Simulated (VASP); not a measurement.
Ti3Ga: single point with RPBE

The system is Ti3Ga.

```xyz
4
Lattice="4.3949 0.0000 0.0000 0.0000 4.3949 0.0000 0.0000 0.0000 4.3949" Properties=species:S:1:pos:R:3 pbc="T T T"
Ga    0.0000    0.0000    0.0000
Ti    2.1975    0.0000    0.0000
Ti    0.0000    0.0000    2.1975
Ti    0.0000    2.1975    0.0000
```

```
Program             : VASP 6.6.1
Task                : single point
Functional          : RPBE
Potentials or basis : VASP PAW PBE potentials, release 64 (Ga_d, Ti_sv)
Cutoff              : 500 eV
k mesh              : 6 × 6 × 6
Occupations         : fermi-dirac, width 0.05 eV
Spin                : no spin polarisation
```

* Pressure: 30.3 GPa
* Band gap on the k mesh: zero (an odd number of electrons rules out a gap without spin polarisation)

Levels at points of the mesh, in eV from the Fermi level:
```
           k point  band 22  band 23  band 24  band 25  band 26  band 27
(0.00, 0.00, 0.00)    -0.95    -0.72    -0.72     0.44     0.44     0.44
(0.50, 0.00, 0.00)    -1.19    -0.73    -0.69    -0.21    -0.21     0.26
(0.50, 0.50, 0.00)    -0.75    -0.17    -0.17     0.25     0.32     0.32
(0.50, 0.50, 0.50)    -1.18     0.45     0.45     0.45     0.82     0.82
```

Run time: 36 s on 1 thread of Intel Xeon 8481C, with other jobs on the host, peak memory 0.2 GiB.

Caveat: the cell stands under pressure; the PAW data sets were made with another functional, which shifts forces and pressure a little.
